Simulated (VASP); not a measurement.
Wanted: the native input for a VASP 6.6.1 run.

```yaml
Task: single point
Functional: LDA
Potentials_or_basis: VASP PAW LDA potentials, release 64 (Ta_pv)
Cutoff: 520 eV
k_mesh: 15 × 15 × 1
Occupations: fermi-dirac, width 0.1 eV
Spin: no spin polarisation
Dipole_correction: yes
Further_INCAR_settings: ALGO = Normal; EDIFF = 1e-06; NBANDS = 24
```

The structure of Ta lies in POSCAR:

```
Ta
1.0
    2.8181880382      0.0000000000      0.0000000000
   -0.9393960127      2.6570131633      0.0000000000
    0.0000000000      0.0000000000     20.6021000000
Ta
3
Direct
    0.0000000000      0.0000000000      0.3918156972
    0.5000000000      0.5000000000      0.4999999802
    0.0000000000      0.0000000000      0.6081843226
```

These files were run (other wordings do the same):

INCAR

```
SYSTEM = Ta
ALGO     = Normal         ! electronic algorithm
DIPOL    = 0.5 0.5 0.500
EDIFF    = 1E-6           ! SCF threshold, eV
ENCUT    = 520            ! plane-wave cutoff, eV
IDIPOL   = 3            
ISIF     = 2              ! what is computed and relaxed
ISMEAR   = -1             ! smearing method
LASPH    = .True.         ! aspherical terms in the spheres
LCHARG   = .False.        ! write CHGCAR
LDIPOL   = .True.       
LREAL    = .False.        ! projectors in reciprocal space
LWAVE    = .False.        ! write WAVECAR
NBANDS   = 24             ! bands
NELM     = 100            ! most SCF steps
PREC     = Accurate       ! precision mode
SIGMA    = 0.1            ! smearing width, eV
```

KPOINTS

```
k-points
0
Gamma
  15 15 1
  0 0 0
```

Potentials or basis: VASP PAW LDA potentials, release 64 (Ta_pv).

Command:

```bash
$ cat potpaw_LDA.64/Ta_pv/POTCAR > POTCAR
$ mpirun -np 1 vasp_std > vasp.out
```

Results of the run:

```yaml
Largest_force: 0.053 eV/Å
Band_gap_on_the_k_mesh: zero (an odd number of electrons rules out a gap without spin polarisation)
```

Caveat: spin-orbit coupling is left out, which moves the levels of the heavy elements.

It took 5.9 min on 1 thread of Intel(R) Xeon(R) Platinum 8259CL CPU @ 2.50GHz (Skylake/Cascade Lake), with other jobs on the host, peak memory 0.34 GiB.
